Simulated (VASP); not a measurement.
# H17C36 in VASP: further runs, part 2 of 2

VASP 6.6.1. Earlier steps stand in the parts before.

## Step 3: Single point, PBEsol, collinear spin

The input, INCAR:

```
PREC = Accurate
ENCUT = 520
EDIFF = 1E-7
ISMEAR = 0
SIGMA = 0.02
LREAL = Auto
LASPH = T
NELM = 150
ALGO = Normal
ISIF = 2
LWAVE = F
LCHARG = F
ISPIN = 2
MAGMOM = 0 0 0 0 0 0 0 0 0 0 0 0 0 0 0 0 0 0 0 0 0 0 0 0 0 0 0 0 0 0 0 0 0 0 0 0 0 0 0 0 0 0 0 0 0 0.3 0 0 0 0 0 0 0
LORBIT = 11
GGA = PS
NBANDS = 116
LUSENCCL = F
```

The input, KPOINTS:

```
regular mesh
0
Gamma
  2 2 1
```

The input, POSCAR:

```
H17C36
1.0
    7.5731140000      0.0000000000      0.0000000000
    3.7865570000      6.5585090000      0.0000000000
    0.0000000000      0.0000000000     17.7764260000
H C
17 36
Direct
    0.1111111721      0.1111110772      0.0562542774
    0.4444444614      0.1111110772      0.0562542774
    0.7777777507      0.1111110772      0.0562542774
    0.1111110586      0.4444444614      0.0562542774
    0.4444443479      0.4444444614      0.0562542774
    0.7777777693      0.4444444614      0.0562542774
    0.1111111535      0.7777776931      0.0562542774
    0.4444444428      0.7777776931      0.0562542774
    0.7777777321      0.7777776931      0.0562542774
    0.5211687407      0.0651577973      0.3298202912
   -0.0018105276      0.3308663600      0.3236660170
    0.3244523953      0.3453620327      0.3229155849
    0.6721983979      0.3305757452      0.3242809888
    0.0069394905      0.6689587527      0.3224123904
    0.3377730333      0.6581483688      0.3244703407
    0.6670170298      0.6644999649      0.3242211342
    0.7637983401      0.9404578083      0.3029086387
    0.1111111721      0.1111110772      0.1181339826
    0.4444444614      0.1111110772      0.1181339826
    0.7777777507      0.1111110772      0.1181339826
    0.1111110586      0.4444444614      0.1181339826
    0.4444443479      0.4444444614      0.1181339826
    0.7777777693      0.4444444614      0.1181339826
    0.1111111535      0.7777776931      0.1181339826
    0.4444444428      0.7777776931      0.1181339826
    0.7777777321      0.7777776931      0.1181339826
   -0.1111110772      0.2222221545      0.1471209680
    0.2222222121      0.2222221545      0.1471209680
    0.5555555014      0.2222221545      0.1471209680
   -0.1111110586      0.5555555386      0.1471209680
    0.2222222307      0.5555555386      0.1471209680
    0.5555555200      0.5555555386      0.1471209680
   -0.1111111721      0.8888889228      0.1471209680
    0.2222221172      0.8888889228      0.1471209680
    0.5555555386      0.8888889228      0.1471209680
   -0.1097133029      0.2190494821      0.2329861469
    0.2208905384      0.2218080359      0.2345949068
    0.5512113743      0.2239766691      0.2360828887
   -0.1108278859      0.5567638925      0.2337891767
    0.2255942093      0.5536772154      0.2328375231
    0.5578893066      0.5529909313      0.2341143827
   -0.0692808539      0.8738579150      0.2290357466
    0.2249229778      0.8866507616      0.2379447365
    0.5490415146      0.8890070899      0.2352886345
    0.0028390634     -0.0023793518      0.2568658627
    0.3299173914     -0.0011039094      0.2557941062
    0.6142809761      0.0219999698      0.2769190500
   -0.0011240965      0.3329264319      0.2612369888
    0.3287802868      0.3387178397      0.2605104086
    0.6684905349      0.3299963452      0.2617852430
    0.0072732232      0.6643285844      0.2601090905
    0.3373067752      0.6629345176      0.2621044298
    0.6667830995      0.6662584438      0.2617091310
```

Potentials or basis: VASP PAW PBE potentials, release 64 (H, C).

Started as:

```sh
$ cat potpaw_PBE.64/H/POTCAR potpaw_PBE.64/C/POTCAR > POTCAR
$ mpirun -np 1 vasp_std > vasp.out
```

OUTCAR:

```text
PREC = Accurate
   ENCUT = 520
   EDIFF = 1E-7
   ISMEAR = 0
   LREAL = Auto
   LASPH = T
   NELM = 150
   ISIF = 2
   ISPIN = 2
   LORBIT = 11
   GGA = PS

 ion  position               nearest neighbor table
   1  0.111  0.111  0.056-  18 1.10
   2  0.444  0.111  0.056-  19 1.10
   3  0.778  0.111  0.056-  20 1.10
   4  0.111  0.444  0.056-  21 1.10
   5  0.444  0.444  0.056-  22 1.10
   6  0.778  0.444  0.056-  23 1.10
[... 9 lines left out ...]
  16  0.667  0.664  0.324-  53 1.11
  17  0.764  0.940  0.303-  47 1.09
[... 22 lines left out ...]
  40  0.226  0.554  0.233-  49 1.49  51 1.51  31 1.52  52 1.54
  41  0.558  0.553  0.234-  52 1.53  53 1.54  50 1.54  32 1.55
  42  0.931  0.874  0.229-  45 1.39  33 1.48  51 1.50
  43  0.225  0.887  0.238-  46 1.46  45 1.49  52 1.53  34 1.61
  44  0.549  0.889  0.235-  46 1.48  47 1.52  53 1.54  35 1.57
  45  0.003  0.998  0.257-  42 1.39  43 1.49  36 1.51
  46  0.330  0.999  0.256-  43 1.46  44 1.48  37 1.51
  47  0.614  0.022  0.277-  17 1.09  10 1.12  44 1.52  38 1.54
  48  0.999  0.333  0.261-  11 1.11  37 1.53  36 1.54  39 1.55
[... 1068 lines left out ...]
  external PRESSURE =       5.1089873 kB  Pullay stress =       0.0000000 kB

 VOLUME and BASIS-vectors are now :
 -----------------------------------------------------------------------------
  energy-cutoff  :      520.00
  volume of cell :      882.93
      direct lattice vectors                 reciprocal lattice vectors
     7.573114000  0.000000000  0.000000000     0.132046078 -0.076236840  0.000000000
     3.786557000  6.558509000  0.000000000     0.000000000  0.152473680  0.000000000
     0.000000000  0.000000000 17.776426000     0.000000000  0.000000000  0.056254277

 POSITION                                       TOTAL-FORCE (eV/Angst)
 -----------------------------------------------------------------------------------
      1.26219      0.72872      1.00000         0.002281     -0.014090     -0.308885
      3.78656      0.72872      1.00000        -0.002543      0.002117     -0.333993
      6.31093      0.72872      1.00000        -0.017898     -0.023985     -0.333011
      2.52437      2.91489      1.00000         0.014796      0.026037     -0.354909
      5.04874      2.91489      1.00000         0.015945     -0.045318     -0.334838
      7.57311      2.91489      1.00000         0.012665      0.033870     -0.379068
[... 45 lines left out ...]
      5.06470      4.34786      4.65928        -0.034157     -0.056225      0.031251
      7.57245      4.36966      4.65225         0.063640      0.011255     -0.013056
 -----------------------------------------------------------------------------------
    total drift:                               -0.033180      0.012175      0.064622

  FREE ENERGIE OF THE ION-ELECTRON SYSTEM (eV)
  ---------------------------------------------------
  free  energy   TOTEN  =      -399.6001030366 eV

  energy  without entropy=     -399.6001030366  energy(sigma->0) =     -399.60010304

 total charge

# of ion       s       p       d       tot
------------------------------------------
    1        0.641   0.043   0.000   0.685
    2        0.643   0.043   0.000   0.686
    3        0.643   0.043   0.000   0.686
    4        0.643   0.043   0.000   0.686
    5        0.643   0.043   0.000   0.686
    6        0.643   0.043   0.000   0.687
[... 45 lines left out ...]
   52        0.833   1.761   0.000   2.594
   53        0.832   1.751   0.000   2.583
--------------------------------------------------
tot         40.770  63.541   0.000 104.311

 magnetization (x)

# of ion       s       p       d       tot
------------------------------------------
    1       -0.000  -0.000   0.000  -0.000
    2        0.000  -0.000   0.000  -0.000
    3        0.000  -0.000   0.000  -0.000
    4        0.000  -0.000   0.000   0.000
    5        0.000  -0.000   0.000   0.000
    6        0.000  -0.000   0.000  -0.000
[... 45 lines left out ...]
   52       -0.000  -0.000   0.000  -0.000
   53       -0.000  -0.000   0.000  -0.000
--------------------------------------------------
tot         -0.000  -0.000   0.000  -0.000
```

OSZICAR:

```text
N       E                     dE             d eps       ncg     rms          rms(c)
DAV:   1     0.120357881882E+04    0.12036E+04   -0.68316E+04  1856   0.115E+03
DAV:   2    -0.245758178719E+03   -0.14493E+04   -0.13720E+04  2696   0.284E+02
DAV:   3    -0.417851930971E+03   -0.17209E+03   -0.17071E+03  2312   0.983E+01
DAV:   4    -0.422876840123E+03   -0.50249E+01   -0.50049E+01  2560   0.195E+01
[... 21 lines left out ...]
DAV:  26    -0.399600102162E+03   -0.32805E-05   -0.19828E-07  1520   0.526E-04    0.910E-05
DAV:  27    -0.399600102734E+03   -0.57182E-06   -0.31883E-08  1568   0.337E-04    0.518E-05
DAV:  28    -0.399600102892E+03   -0.15837E-06   -0.75124E-09  1496   0.205E-04    0.357E-05
DAV:  29    -0.399600102994E+03   -0.10209E-06   -0.60214E-09  1488   0.165E-04    0.239E-05
DAV:  30    -0.399600103037E+03   -0.42142E-07   -0.31628E-09  1496   0.118E-04
   1 F= -.39960010E+03 E0= -.39960010E+03  d E =-.183137E-10  mag=    -0.0000
```

stdout:

```text
Offloading initialized ...    1 GPUs detected
 POSCAR found type information on POSCAR H C
 POSCAR found :  2 types and      53 ions
 scaLAPACK will be used selectively (only on CPU)
 -----------------------------------------------------------------------------
|                                                                             |
|                                                                             |
|     You enforced a specific xc type in the INCAR file but a different       |
|     I HOPE YOU KNOW WHAT YOU ARE DOING!                                     |
|                                                                             |
 -----------------------------------------------------------------------------

 LDA part: xc-table for (Slater+PW92), standard interpolation
 POSCAR, INCAR and KPOINTS ok, starting setup
 FFT: planning ... GRIDC
 FFT: planning ... GRID_SOFT
 FFT: planning ... GRID
 WAVECAR not read
 entering main loop
```

It took 6.8 min on 1 × NVIDIA H100 80GB with 1 thread of AMD EPYC 7R13 (Zen 3), shared host; peak memory 2.1 GiB.

What came out:

| Property | Result |
| --- | --- |
| Free energy | -399.6001 eV |
| Largest force | 1.934 eV/Å |
| Net moment | 0.00 μB per cell |
| Valence electrons inside the program's atomic spheres | H 0.69, 0.68, 0.66, 0.67, 0.70 (each value once); C 2.58, 2.56, 2.55, 2.53, 2.57, 2.52, 2.54, 2.62, 2.59, 2.63 (each value once) |

Forces in eV/Å, atoms in the order of the input:
```
H    0.002 -0.014 -0.309
H   -0.003  0.002 -0.334
H   -0.018 -0.024 -0.333
H    0.015  0.026 -0.355
H    0.016 -0.045 -0.335
H    0.013  0.034 -0.379
H   -0.049  0.064 -0.282
H    0.027  0.001 -0.305
H    0.038 -0.025 -0.378
H   -0.146 -0.023  0.108
H    0.009  0.018  0.022
H   -0.013 -0.011  0.041
H    0.001  0.006  0.031
H    0.010 -0.001  0.044
H    0.008  0.016  0.009
H   -0.012  0.013  0.040
H    0.093 -0.053  0.045
C    0.021 -0.024  1.520
C   -0.012 -0.010  1.431
C    0.055  0.075  1.416
C   -0.027  0.011  1.246
C    0.057  0.010  1.340
C   -0.032 -0.004  1.173
C    0.659 -0.383  1.052
C    0.098 -0.072  1.533
C   -0.016 -0.104  1.331
C   -0.090  0.309 -1.399
C   -0.033  0.187 -1.244
C   -0.180 -0.618 -0.196
C    0.015  0.079 -1.011
C    0.182 -0.047 -1.395
C    0.083 -0.135 -0.891
C   -1.254  0.677 -1.307
C    0.014  0.064 -1.271
C    0.500  0.178 -0.776
C    0.015  0.016  0.077
C   -0.005 -0.174 -0.028
C   -0.029 -0.006 -0.029
C   -0.048 -0.011  0.010
C   -0.001  0.016  0.003
C    0.018  0.036  0.008
C   -0.437 -0.027  0.073
C    0.244  0.404  0.757
C   -0.135  0.037  0.094
C    0.044 -0.176 -0.364
C    0.238 -0.251 -0.225
C    0.111 -0.068 -0.305
C    0.018  0.024  0.042
C   -0.025  0.026 -0.016
C   -0.026  0.012  0.008
C   -0.042  0.008 -0.004
C   -0.034 -0.056  0.031
C    0.064  0.011 -0.013
```

Caveat: the k points lie up to 0.48 Å⁻¹ apart; there is no dipole correction, which matters where the two faces differ; the PAW data sets were made with another functional, which shifts forces and pressure a little.
